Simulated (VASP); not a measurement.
Set up this calculation in VASP 6.6.1, as the native input.

| Item | Value |
| --- | --- |
| Task | relaxation of cell and atoms |
| Functional | PBE |
| Potentials or basis | VASP PAW PBE potentials, release 64 (Ge_d, F) |
| Cutoff | 600 eV |
| k mesh | 4 × 4 × 2 |
| Occupations | gaussian, width 0.1 eV |
| Spin | no spin polarisation |
| Dipole correction | no |
| Further INCAR settings | ALGO = Normal; EDIFF = 1e-07; IBRION = 2; EDIFFG = -0.04; NSW = 90; ISIF = 3 |

The structure of Ge2F3 lies in POSCAR:

```
Ge2F3
1.0
    2.8912808300     -3.1226269900      0.0000000000
    2.8912808300      3.1226269900      0.0000000000
    0.0000000000      0.0000000000      8.3166848900
Ge F
2 3
Direct
    0.0000000000      0.5000000000      0.0000000000
    0.5000000000      0.0000000000      0.0000000000
    0.5746897200      0.4253102800      0.5000000000
    0.4253102800      0.5746897200      0.5000000000
    0.0000000000      0.0000000000      0.5000000000
```

The cell was generated, and may not be a known phase.

These files were run (other wordings do the same):

INCAR

```
SYSTEM = Ge2F3
PREC = Accurate
ENCUT = 600
EDIFF = 1E-7
ISMEAR = 0
SIGMA = 0.1
LREAL = .FALSE.
LASPH = .TRUE.
NELM = 100
ALGO = Normal
ISIF = 3
LWAVE = .FALSE.
LCHARG = .FALSE.
GGA = PE
IBRION = 2
NSW = 90
EDIFFG = -0.04
```

KPOINTS

```
regular mesh
0
G
  4 4 2
  0 0 0
```

Potentials or basis: VASP PAW PBE potentials, release 64 (Ge_d, F).

Run with:

```console
$ cat potpaw_PBE.64/Ge_d/POTCAR potpaw_PBE.64/F/POTCAR > POTCAR
$ mpirun -np 1 vasp_std > vasp.out
```

Results of the run:

```yaml
Relaxed_volume: 15.20 Å³/atom
Relaxed_cell: a = 5.092 Å, b = 5.092 Å, c = 2.948 Å, α = 90.00°, β = 90.00°, γ = 96.25°
Space_group_after_relaxing_to_0.1_Å: Cmmm (No. 65)
Pressure_after_relaxing: 0.2 GPa
Largest_force_after_relaxing: 0.034 eV/Å
Band_gap_on_the_k_mesh: zero (an odd number of electrons rules out a gap without spin polarisation)
```

Caveat: the k points lie up to 1.07 Å⁻¹ apart in the final cell, too coarse for converged energies and pressures of a metal; the standard files for N, O and F lose accuracy on very short bonds; the volume moved by over 15 % at a fixed basis, so the end points are rough; an odd number of electrons without spin polarisation forces a metal; a magnetic or distorted state may lie lower.

It took 22 min on 1 thread of Intel(R) Xeon(R) 6975P-C (Granite Rapids) (shared host), peak memory 0.36 GiB.
